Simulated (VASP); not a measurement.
Write the native input for VASP 6.6.1 that does the following.

* Task: relaxation of cell and atoms
* Functional: PBE
* Potentials or basis: VASP PAW PBE potentials, release 64 (Re, B)
* Cutoff: 600 eV
* k mesh: 22 × 22 × 22
* Occupations: gaussian, width 0.1 eV
* Spin: no spin polarisation
* Dipole correction: no
* Further INCAR settings: ALGO = Normal; EDIFF = 1e-07; IBRION = 2; EDIFFG = -0.01; NSW = 100; ISIF = 3

The structure of ReB lies in POSCAR:

```
ReB
1.0
    0.0000000000      2.2100240332      2.2100240332
    2.2100240332      0.0000000000      2.2100240332
    2.2100240332      2.2100240332      0.0000000000
Re B
1 1
Direct
    0.0000000000      0.0000000000      0.0000000000
    0.5000000000      0.5000000000      0.5000000000
```

These files were run (other wordings do the same):

INCAR

```
SYSTEM = ReB
PREC = Accurate ; ENCUT = 600
EDIFF = 1E-7 ; ISMEAR = 0
SIGMA = 0.1 ; LREAL = .FALSE.
LASPH = .TRUE. ; NELM = 120
ALGO = Normal ; ISIF = 3
LWAVE = .FALSE. ; LCHARG = .FALSE.
GGA = PE ; IBRION = 2
NSW = 100 ; EDIFFG = -0.01
GGA_COMPAT = .FALSE. ; NELMIN = 4
```

KPOINTS

```
regular mesh
0
G
  22 22 22
  0 0 0
```

Potentials or basis: VASP PAW PBE potentials, release 64 (Re, B).

The run is started by

```bash
$ cat potpaw_PBE.64/Re/POTCAR potpaw_PBE.64/B/POTCAR > POTCAR
$ mpirun -np 1 vasp_std > vasp.out
```

It gave:

```
Relaxed volume                        : 10.82 Å³/atom
Relaxed cell                          : a = 3.128 Å, b = 3.128 Å, c = 3.128 Å, α = 60.00°, β = 60.00°, γ = 60.00°
Space group after relaxing (to 0.1 Å) : Fm-3m (No. 225)
Energy gained by relaxing             : 0.1 meV/atom
Ionic steps                           : 3
Pressure after relaxing               : 0.0 GPa
Band gap on the k mesh                : zero (bands 5 and 6 overlap by 3.31 eV)
```

Caveat: spin-orbit coupling is left out, which moves the levels of the heavy elements.

It took 2.7 min on 1 thread of Intel Xeon 8481C, with other jobs on the host, peak memory 0.25 GiB.
